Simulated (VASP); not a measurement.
A run of VASP 6.6.1 is set up as follows.

INCAR

```
PREC = Accurate
ENCUT = 750
EDIFF = 1E-6
ISMEAR = 0
SIGMA = 0.02
LREAL = False
LASPH = True
NELM = 120
ALGO = Normal
ISIF = 2
LWAVE = False
LCHARG = False
GGA = PE
NBANDS = 25
GGA_COMPAT = False
```

The input KPOINTS:

```
regular mesh
0
Gamma
  5 5 5
```

POSCAR

```
LiCaBr3
1.0
    5.0631380004      0.0000000000      0.0000000000
    0.0000000000      5.0631380004      0.0000000000
    0.0000000000      0.0000000000      5.0631380004
Ca Li Br
1 1 3
Direct
    0.0000000000      0.0000000000      0.0000000000
    0.5000000000      0.5000000000      0.5000000000
    0.5000000000      0.5000000000      0.0000000000
    0.0000000000      0.5000000000      0.5000000000
    0.5000000000      0.0000000000      0.5000000000
```

Potentials or basis: VASP PAW PBE potentials, release 64 (Ca_sv, Li_sv, Br).

Command:

```console
$ cat potpaw_PBE.64/Ca_sv/POTCAR potpaw_PBE.64/Li_sv/POTCAR potpaw_PBE.64/Br/POTCAR > POTCAR
$ mpirun -np 1 vasp_std > vasp.out
```

(1) Estimate the pressure.

(2) What does it give for the band gap on the k mesh?

Answers

(1) 0.0 GPa.

(2) 2.31 eV (least direct gap 2.49 eV).

Caveat: an odd mesh through Γ misses points on the zone boundary, where band edges can lie.

The PBE single point behind this (5 atoms in its input) took 44 s of wall time on one MPI rank of Intel Xeon 8481C. The host was shared with other jobs, which can slow a run.
